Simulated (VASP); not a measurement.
# In3GaSbN (Cmmm) in VASP: further runs

Runs on In3GaSbN. Level: PBE. Tasks: single point, relaxation of cell and atoms.

All numbers are computed with VASP 6.6.1; they aren't measurements. Logs are shortened: lines on timing, memory, paths and dates and some standing lists are left out, and cuts for length are marked.

### 1 The cell of the first run

It takes space group Cmmm (No. 65, orthorhombic). The conventional cell has a = 6.168 Å, b = 7.769 Å, c = 6.188 Å, α = 90.00°, β = 90.00°, γ = 90.00°. Within 2.5 Å of In (site symmetry m2m) lie 1 N at 1.87 Å and 1 Sb at 2.01 Å. Within 4.1 Å of In (site symmetry mmm) lie 4 Ga at 3.08 to 3.88 Å and 2 N at 3.09 Å and 4 In at 3.62 Å. Ga (site symmetry mmm) has 8 In at 3.08 to 3.88 Å and 2 Sb at 3.09 Å within 4.1 Å. Sb (site symmetry mmm) has 2 In at 2.01 Å within 2.7 Å. Within 2.5 Å of N (site symmetry mmm) lie 2 In at 1.87 Å.

The cell was generated, and may not be a known phase.

### 2 Single point, PBE

INCAR

```
SYSTEM = In3GaSbN
PREC = Accurate ; ENCUT = 520
EDIFF = 1E-7 ; ISMEAR = 0
SIGMA = 0.1 ; LREAL = .FALSE.
LASPH = .TRUE. ; NELM = 100
ALGO = Normal ; ISIF = 2
LWAVE = .FALSE. ; LCHARG = .FALSE.
GGA = PE ; NBANDS = 40
```

KPOINTS

```
regular mesh
0
G
  4 4 4
  0 0 0
```

POSCAR

```
In3GaSbN
1.0
    3.0839212800     -3.8843530100      0.0000000000
    3.0839212800      3.8843530100      0.0000000000
    0.0000000000      0.0000000000      6.1875521100
In Ga Sb N
3 1 1 1
Direct
    0.2407268600      0.7592731400      0.5000000000
    0.7592731400      0.2407268600      0.5000000000
    0.0000000000      0.0000000000      0.0000000000
    0.5000000000      0.5000000000      0.0000000000
    0.5000000000      0.5000000000      0.5000000000
    0.0000000000      0.0000000000      0.5000000000
```

Potentials or basis: VASP PAW PBE potentials, release 64 (In_d, Ga_d, Sb, N).

Run with:

```console
$ cat potpaw_PBE.64/In_d/POTCAR potpaw_PBE.64/Ga_d/POTCAR potpaw_PBE.64/Sb/POTCAR potpaw_PBE.64/N/POTCAR > POTCAR
$ mpirun -np 1 vasp_std > vasp.out
```

OUTCAR:

```text
SYSTEM = In3GaSbN
   PREC = Accurate
   ENCUT = 520
   EDIFF = 1E-7
   ISMEAR = 0
   LREAL = .FALSE.
   LASPH = .TRUE.
   NELM = 100
   ISIF = 2
   GGA = PE

 ion  position               nearest neighbor table
   1  0.241  0.759  0.500-   6 1.87   5 2.01   2 3.09   2 3.09   5 3.61   5 3.61   3 3.62   3 3.62
                             2 3.74
   2  0.759  0.241  0.500-   6 1.87   5 2.01   1 3.09   1 3.09   5 3.61   5 3.61   3 3.62   3 3.62
                             1 3.74
   3  0.000  0.000  0.000-   4 3.08   4 3.08   1 3.62   1 3.62   2 3.62   2 3.62
   4  0.500  0.500  0.000-   3 3.08   3 3.08   5 3.09   5 3.09
   5  0.500  0.500  0.500-   1 2.01   2 2.01   4 3.09   4 3.09   1 3.61   2 3.61   1 3.61   2 3.61

   6  0.000  0.000  0.500-   1 1.87   2 1.87

  LATTYP: Found a base centered orthorhombic cell.
 ALAT       =     6.1678425600
 B/A-ratio  =     1.2595499876
 C/A-ratio  =     1.0031955339

  Lattice vectors:

 A1 = (   3.0839212800,  -3.8843530100,   0.0000000000)
 A2 = (   3.0839212800,   3.8843530100,   0.0000000000)
 A3 = (   0.0000000000,   0.0000000000,   6.1875521100)

Analysis of symmetry for initial positions (statically):
=====================================================================
 Subroutine PRICEL returns:
 Original cell was already a primitive cell.

 Routine SETGRP: Setting up the symmetry group for a
 base centered orthorhombic supercell.

 Subroutine GETGRP returns: Found  8 space group operations
 (whereof  8 operations were pure point group operations)
 out of a pool of  8 trial point group operations.

The static configuration has the point symmetry D_2h.

Analysis of symmetry for dynamics (positions and initial velocities):
=====================================================================
 Subroutine PRICEL returns:
 Original cell was already a primitive cell.

 Routine SETGRP: Setting up the symmetry group for a
 base centered orthorhombic supercell.

 Subroutine GETGRP returns: Found  8 space group operations
 (whereof  8 operations were pure point group operations)
 out of a pool of  8 trial point group operations.

The dynamic configuration has the point symmetry D_2h.

 Subroutine INISYM returns: Found  8 space group operations
 (whereof  8 operations are pure point group operations),
 and found     1 'primitive' translations
[... 98 lines left out ...]
   NELM   =    100;   NELMIN=  2; NELMDL= -5     # of ELM steps
   EDIFF  = 0.1E-06   stopping-criterion for ELM
   LREAL  =      F    real-space projection
   EDIFFG = 0.1E-05   stopping-criterion for IOM
   NSW    =      0    number of steps for IOM
   IBRION =     -1    ionic relax: 0-MD 1-quasi-New 2-CG
   NFREE  =      0    steps in history (QN), initial steepest desc. (CG)
   ISIF   =      2    stress and relaxation
   ISYM   =      2    0-nonsym 1-usesym 2-fastsym
   POTIM  = 0.5000    time-step for ionic-motion
   TEBEG  =    0.0;   TEEND  =   0.0 temperature during run
   PSTRESS=    0.0 pullay stress
   NELECT =      62.0000    total number of electrons
   NUPDOWN=      -1.0000    fix difference up-down
   EMIN   =  10.00;   EMAX   =-10.00  energy-range for DOS
   EFERMI =   0.00;   METHOD = LEGACY
   ISMEAR =     0;   SIGMA  =   0.10  broadening in eV -4-tet -1-fermi 0-gaus
   EFERMI_NEDOS =   21; number of points for ismear=-14 and -15
   IALGO  =     38    algorithm
   IMIX   =      4    mixing-type and parameters
     AMIX     =   0.40;   BMIX     =  1.00
     AMIX_MAG =   1.60;   BMIX_MAG =  1.00
  volume/ion in A,a.u.               =      24.71       166.73
  Fermi-wavevector in a.u.,A,eV,Ry     =   1.224283  2.313559 20.393345  1.498869
  Thomas-Fermi vector in A             =   2.359363
   LORBIT       =      0    0 simple, 1 ext, 2 COOP (PROOUT), +10 PAW based schemes
   GGA     = PE    functional components
   LHFCALC =     F    Hartree Fock is set to
   AEXX    =    0.0000 exact exchange contribution
   IVDW    =     0    specifies the selected vdW correction
   LEPSILON=     F    determine dielectric tensor
   LRPA    =     F    only Hartree local field effects (RPA)
 non-spin polarized calculation
 Gauss-broadening in eV      SIGMA  =   0.10
  energy-cutoff  :      520.00
  volume of cell :      148.24
 maximum number of plane-waves:      4018
 NGX is ok and might be reduce to    40

 number of electron      61.9999990 magnetization

 Free energy of the ion-electron system (eV)
  ---------------------------------------------------
  ext. energy  EPLUGINS =         0.00000000
  ---------------------------------------------------
  free energy    TOTEN  =        -8.68760047 eV

  energy without entropy =       -8.67219146  energy(sigma->0) =       -8.67989596

 E-fermi :   6.1968     XC(G=0):  -9.5793

 val. band max:        6.1737628186   @ k =  -0.2500   0.2500   0.0000
 cond. band min:       6.2041369921   @ k =   0.0000   0.0000   0.2500
 fundamental gap:      0.0303741735
 Fermi energy:         6.1968267985

 k-point     1 :       0.0000    0.0000    0.0000
  band No.  band energies     occupation
      1     -11.9244      2.00000
      2     -11.0804      2.00000
      3     -10.2456      2.00000
      4     -10.1195      2.00000
      5      -9.9030      2.00000
      6      -9.8071      2.00000
[... 892 lines left out ...]
     39      11.6833      0.00000
     40      12.1397      0.00000

------------------------ aborting loop because EDIFF is reached ----------------------------------------

  FORCE on cell =-STRESS in cart. coord.  units (eV):
  Direction    XX          YY          ZZ          XY          YZ          ZX
  --------------------------------------------------------------------------------------
  -------------------------------------------------------------------------------------
  Total        3.7860842     87.3001653      0.7443745      0.0000000      0.0000000      0.0000000
  in kB       40.9194707    943.5280323      8.0450960      0.0000000      0.0000000      0.0000000
  external PRESSURE =     330.8308664 kB  Pullay stress =       0.0000000 kB

 VOLUME and BASIS-vectors are now :
 -----------------------------------------------------------------------------
  energy-cutoff  :      520.00
  volume of cell :      148.24
      direct lattice vectors                 reciprocal lattice vectors
     3.083921280 -3.884353010  0.000000000     0.162131246 -0.128721565  0.000000000
     3.083921280  3.884353010  0.000000000     0.162131246  0.128721565  0.000000000
     0.000000000  0.000000000  6.187552110     0.000000000  0.000000000  0.161614801

 POSITION                                       TOTAL-FORCE (eV/Angst)
 -----------------------------------------------------------------------------------
      3.08392      2.01422      3.09378         0.000000     16.309230     -0.000000
      3.08392     -2.01422      3.09378         0.000000    -16.309230      0.000000
      0.00000      0.00000      0.00000         0.000000     -0.000000      0.000000
      3.08392      0.00000      0.00000         0.000000     -0.000000      0.000000
      3.08392      0.00000      3.09378        -0.000000     -0.000000      0.000000
      0.00000      0.00000      3.09378        -0.000000     -0.000000      0.000000
 -----------------------------------------------------------------------------------
    total drift:                               -0.000000      0.000000     -0.000000

  FREE ENERGIE OF THE ION-ELECTRON SYSTEM (eV)
  ---------------------------------------------------
  free  energy   TOTEN  =        -8.6876004734 eV

  energy  without entropy=       -8.6721914553  energy(sigma->0) =       -8.67989596
```

Wall time 3.3 min (1 thread of Intel Xeon Platinum 8488C (Sapphire Rapids), shared host); peak memory 0.33 GiB.

Results:

```yaml
Free_energy: -8.6876 eV
Pressure: 33.1 GPa
Largest_force: 16.309 eV/Å
Band_gap_on_the_k_mesh: zero (bands 31 and 32 overlap by 1.40 eV)
```

Forces on the atoms (eV/Å):
```
In    0.000  16.309   0.000
In    0.000 -16.309   0.000
In    0.000   0.000   0.000
Ga    0.000   0.000   0.000
Sb    0.000   0.000   0.000
N     0.000   0.000   0.000
```

Caveat: the stress differs along the axes, from 1 to 94 GPa; spin-orbit coupling is left out, which moves the levels of the heavy elements; forces of over 1 eV/Å act on the atoms, so gaps and moduli don't describe the material at rest.

[end of part 1 of 3]

The gap in the log of VASP goes by the Fermi energy; the results here count the filled bands.